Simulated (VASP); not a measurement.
MgB2, 3 atoms in the cell. Symmetry: P6/mmm, No. 191, hexagonal system. Conventional cell: a = 3.085 Å, b = 3.085 Å, c = 3.453 Å, α = 90.00°, β = 90.00°, γ = 120.00°. Within 3.3 Å of Mg (site symmetry 6/mmm) lie 12 B at 2.48 Å and 6 Mg at 3.09 Å. B (site symmetry -6m2) has 3 B at 1.78 Å and 6 Mg at 2.48 Å within 2.5 Å.  This cell differs from its parent crystal: zz strain of -2 %.

```yaml
Program: VASP 6.6.1
Task: single point
Functional: LDA
Potentials_or_basis: VASP PAW LDA potentials, release 64 (Mg, B)
Cutoff: 600 eV
k_mesh: 15 × 15 × 12
Occupations: fermi-dirac, width 0.05 eV
Spin: no spin polarisation
Dipole_correction: no
Further_INCAR_settings: ALGO = Normal; EDIFF = 1e-06; NBANDS = 11
```

Potentials or basis: VASP PAW LDA potentials, release 64 (Mg, B).

Command:

```sh
$ cat potpaw_LDA.64/Mg/POTCAR potpaw_LDA.64/B/POTCAR > POTCAR
$ mpirun -np 1 vasp_std > vasp.out
```

Hardware: 1 thread of Intel Xeon 8481C (shared host).

Q: How long does it take, and how much memory?

A: It took 110 s on 1 thread of Intel Xeon 8481C (shared host), peak memory 0.2 GiB. Counts: scf iterations 13, k points 189.
